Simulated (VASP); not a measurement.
# Ti24O47 (a cell with a defect) in VASP: a series of runs, part 2 of 2

VASP 6.6.1.

## 3. Single point, PBEsol

INCAR

```
PREC = Accurate
ENCUT = 520
EDIFF = 1E-6
ISMEAR = -1
SIGMA = 0.05
LREAL = Auto
LASPH = True
NELM = 120
ALGO = Normal
ISIF = 2
LWAVE = False
LCHARG = False
GGA = PS
NELECT = 568.0
NBANDS = 326
GGA_COMPAT = False
```

KPOINTS

```
regular mesh
0
Gamma
  1 1 1
```

POSCAR

```
Ti24O47
1.0
    9.1828280000      0.0000000000      0.0000000000
    0.0000000000      9.1828280000      0.0000000000
    0.0000000000      0.0000000000      8.8166120000
Ti O
24 47
Direct
    0.9982000000      0.9981500000      0.9994800000
    0.9994800000      0.9988100000      0.3253600000
    0.9999600000      0.9995800000      0.6736800000
    0.0021300000      0.4992600000      0.0009500000
    0.0032500000      0.5051400000      0.3349100000
    0.9980800000      0.4952000000      0.6676100000
    0.5031600000      0.9983900000      0.0016600000
    0.5022000000      0.0059300000      0.3348500000
    0.4982600000      0.9951900000      0.6676700000
    0.5178500000      0.5167300000      0.9996700000
    0.4877500000      0.4879400000      0.3035400000
    0.4890100000      0.4894700000      0.6953200000
    0.2483900000      0.2485800000      0.1615400000
    0.2422500000      0.2426200000      0.5004100000
    0.2531000000      0.2476000000      0.8386800000
    0.2536600000      0.7567100000      0.1653800000
    0.2338800000      0.7673700000      0.4991800000
    0.2441100000      0.7471600000      0.8325600000
    0.7571900000      0.2532600000      0.1659400000
    0.7677900000      0.2334100000      0.4994800000
    0.7474800000      0.2437200000      0.8328500000
    0.7572100000      0.7560700000      0.1730700000
    0.7388000000      0.7394500000      0.4996800000
    0.7594700000      0.7548800000      0.8265500000
    0.1492800000      0.1488000000      0.9992800000
    0.1490200000      0.1484500000      0.3338700000
    0.1488500000      0.1485300000      0.6651100000
    0.1542000000      0.6523700000      0.0001100000
    0.1625900000      0.6461300000      0.3371900000
    0.1613900000      0.6460900000      0.6617800000
    0.6528100000      0.1537700000      0.0000700000
    0.6465400000      0.1622300000      0.3372700000
    0.6469700000      0.1603400000      0.6619000000
    0.6567600000      0.6557700000      0.9995000000
    0.6545800000      0.6545000000      0.3249100000
    0.6542400000      0.6541900000      0.6740800000
    0.3446700000      0.3438400000      0.9998700000
    0.3447200000      0.3446000000      0.3310500000
    0.3448800000      0.3451100000      0.6679100000
    0.3479600000      0.8467800000      0.9988300000
    0.3529500000      0.8402100000      0.3364000000
    0.3532000000      0.8386300000      0.6627700000
    0.8469300000      0.3477100000      0.9989400000
    0.8404500000      0.3527500000      0.3363900000
    0.8393300000      0.3526000000      0.6628200000
    0.8519500000      0.8520100000      0.9994000000
    0.8498900000      0.8494800000      0.3360500000
    0.8497600000      0.8493200000      0.6629800000
    0.0951600000      0.3995400000      0.1673200000
    0.0945800000      0.3979900000      0.4992700000
    0.0951700000      0.3995000000      0.8314000000
    0.0980600000      0.9011200000      0.1669600000
    0.0956600000      0.9034300000      0.4994900000
    0.0980500000      0.9010900000      0.8318400000
    0.5988000000      0.3999400000      0.1590100000
    0.5989200000      0.4000200000      0.8397000000
    0.6010600000      0.9059000000      0.1661400000
    0.6002100000      0.9036200000      0.4989900000
    0.6009200000      0.9055100000      0.8330200000
    0.4000900000      0.0948000000      0.1671300000
    0.3983500000      0.0944800000      0.4997500000
    0.4001400000      0.0947100000      0.8310000000
    0.4004600000      0.5987500000      0.1582500000
    0.5068800000      0.5065700000      0.4991800000
    0.4005000000      0.5989200000      0.8407700000
    0.9015200000      0.0978500000      0.1671400000
    0.9039700000      0.0953500000      0.4993800000
    0.9015900000      0.0978500000      0.8318200000
    0.9065100000      0.6007800000      0.1658600000
    0.9039400000      0.5999900000      0.4992500000
    0.9063700000      0.6003800000      0.8328900000
```

Potentials or basis: VASP PAW PBE potentials, release 64 (Ti_sv, O).

Command:

```sh
$ cat potpaw_PBE.64/Ti_sv/POTCAR potpaw_PBE.64/O/POTCAR > POTCAR
$ mpirun -np 1 vasp_gam > vasp.out
```

It took 15 min on 1 thread of Oxide Virtual Turin-like, shared host; peak memory 0.66 GiB.

It converged, with:

- Free energy: -674.9101 eV
- Largest force: 0.138 eV/Å

Forces on the atoms (eV/Å):
```
Ti  -0.012 -0.024 -0.005
Ti  -0.007  0.010 -0.053
Ti  -0.007 -0.001  0.056
Ti   0.023  0.000  0.025
Ti   0.010  0.032  0.010
Ti  -0.017 -0.003  0.028
Ti   0.005  0.008  0.027
Ti   0.030  0.026  0.008
Ti   0.011 -0.030  0.027
Ti   0.038  0.045 -0.011
Ti  -0.072 -0.075  0.060
Ti  -0.053 -0.063 -0.079
Ti   0.025  0.005 -0.033
Ti  -0.029 -0.045 -0.014
Ti   0.003 -0.026  0.059
Ti  -0.034  0.099 -0.025
Ti  -0.039  0.052  0.005
Ti  -0.118  0.030  0.053
Ti   0.096 -0.031 -0.033
Ti   0.058 -0.045  0.007
Ti   0.031 -0.120  0.043
Ti   0.057  0.053  0.055
Ti  -0.090 -0.100  0.031
Ti   0.060  0.037 -0.068
O   -0.012 -0.004 -0.009
O    0.003  0.006  0.013
O    0.003  0.005 -0.007
O   -0.007 -0.051  0.017
O    0.039 -0.052 -0.010
O    0.071 -0.029 -0.024
O   -0.051 -0.004  0.019
O   -0.049  0.033 -0.009
O   -0.034  0.078 -0.023
O    0.002  0.005 -0.003
O   -0.017 -0.016 -0.048
O   -0.001  0.010  0.043
O   -0.007 -0.006  0.004
O    0.008  0.009  0.050
O    0.027  0.035 -0.068
O    0.047 -0.002 -0.035
O    0.024 -0.083  0.002
O    0.040 -0.041  0.002
O   -0.009  0.049 -0.033
O   -0.078  0.020  0.006
O   -0.045  0.041  0.006
O   -0.042 -0.034 -0.002
O    0.035  0.035  0.044
O    0.029  0.033 -0.064
O   -0.006 -0.001  0.016
O    0.006  0.009 -0.012
O    0.002  0.007 -0.022
O    0.029 -0.009  0.017
O   -0.041  0.049 -0.002
O    0.026 -0.020 -0.015
O    0.023 -0.014 -0.057
O   -0.011 -0.005  0.060
O   -0.015 -0.003  0.004
O   -0.010  0.014 -0.019
O   -0.006  0.004 -0.009
O   -0.010  0.000 -0.005
O    0.003  0.010  0.005
O    0.002  0.011 -0.019
O   -0.006  0.013 -0.054
O    0.069  0.067  0.026
O   -0.005 -0.013  0.057
O   -0.006  0.028  0.023
O    0.045 -0.041 -0.001
O   -0.023  0.026 -0.016
O   -0.007 -0.012 -0.013
O    0.004 -0.002 -0.005
O   -0.009  0.010 -0.006
```

Levels at points of the mesh, in eV from the Fermi level:
| k point | band 281 | band 282 | band 283 | band 284 | band 285 | band 286 | band 287 | band 288 |
| --- | --- | --- | --- | --- | --- | --- | --- | --- |
| (0.00, 0.00, 0.00) | -1.47 | -1.41 | -1.32 | -0.92 | 0.92 | 1.14 | 1.19 | 1.29 |

Caveat: the k points lie up to 0.71 Å⁻¹ apart; the cell carries a net charge on a neutralising background, which shifts energy and pressure; the cell is charged against a uniform background, so pressure and absolute levels hang on convention; the PAW data sets were made with another functional, which shifts forces and pressure a little.
